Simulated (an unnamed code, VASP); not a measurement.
MgO2 in VASP and in the unnamed code

INCAR

```
PREC = Accurate
ENCUT = 840
EDIFF = 1E-6
ISMEAR = 0
SIGMA = 0.05
LREAL = F
LASPH = T
NELM = 120
ALGO = Normal
ISIF = 2
LWAVE = F
LCHARG = F
GGA = PS
NBANDS = 18
GGA_COMPAT = F
```

Contents of KPOINTS:

```
regular mesh
0
Gamma
  12 12 12
```

POSCAR

```
MgO2
1.0
    1.5806896008      0.9126115665      3.4415691918
   -1.5806896008      0.9126115665      3.4415691918
    0.0000000000     -1.8252231330      3.4415691918
Mg O
1 2
Direct
    0.0000000000      0.0000000000      0.0000000000
    0.4287860000      0.4287860000      0.4287860000
    0.5712140000      0.5712140000      0.5712140000
```

Input for the unnamed code:

```yaml
crystal:
  lattice:
    - [1.5806896008, 0.9126115665, 3.4415691918]
    - [-1.5806896008, 0.9126115665, 3.4415691918]
    - [0.0, -1.825223133, 3.4415691918]
  atoms:
    - { symbol: Mg, position: [0.0, 0.0, 0.0] }
    - { symbol: O, position: [0.428786, 0.428786, 0.428786] }
    - { symbol: O, position: [0.571214, 0.571214, 0.571214] }
basis:
  ecutwfc: 420
kpoints:
  mp_grid: { grid: [12, 12, 12] }
hamiltonian:
  xc: pbesol
scf:
  occupations: { method: gaussian, width: 0.05 }
output:
  forces: true
  stress: true
  eigenvalues: true
  write_density: true
  write_potential: true
  elf: true
  volumetric_format: npy
```

Change from the starting cell: strain -0.015 along x and y, -0.015 along z, atoms carried along.

Alike in both runs: task single point; functional PBEsol; k mesh 12 × 12 × 12; occupations gaussian, width 0.05 eV; no spin polarisation.

```csv
,VASP,unnamed code
version,VASP 6.6.1,unnamed code
potentials or method,"VASP PAW PBE potentials, release 64 (Mg_sv, O)","scalar-relativistic, plane waves, PAW"
plane-wave cutoff (eV),840,420
valence electrons in the cell,22,22
```

|  | VASP | unnamed code | unnamed code less VASP |
| --- | --- | --- | --- |
| gap on the k mesh at the Fermi level (eV) | 2.48 | 2.51 | +0.027 |
| least direct gap on the mesh (eV) | 2.48 | 2.51 | +0.027 |
| pressure (GPa) | 1.6 | 1.2 | -0.43 |
| traceless stress, the component that is largest in VASP (GPa) | 1.13 | 0.30 | -0.823 |
| rms of the force components (eV/Å) | 0.020 | 0.043 | +0.0221 |

VASP's potentials were made for PBE, not for PBEsol. Atom by atom the forces differ by 0.063 eV/Å (rms over components).

Cost of the runs:

|  | VASP | unnamed code |
| --- | --- | --- |
| wall time | not given | 4.6 s |
| run on | 1 core | 1 thread |
| processor | AMD EPYC 7R13 (Zen 3) | Arm Neoverse V2 |
| launch command | `mpirun -np 1 vasp_std > vasp.out` | `dft run input.yaml --threads 1 --pin off --max-ram 2560MiB --backend cpu --events-out ev --progress --plain --runs-dir out` |

Each time is that of a single run on a shared host, so it is rough. A run may also have computed things that aren't shown. The unnamed code was a development build. These times show the scale of the cost.
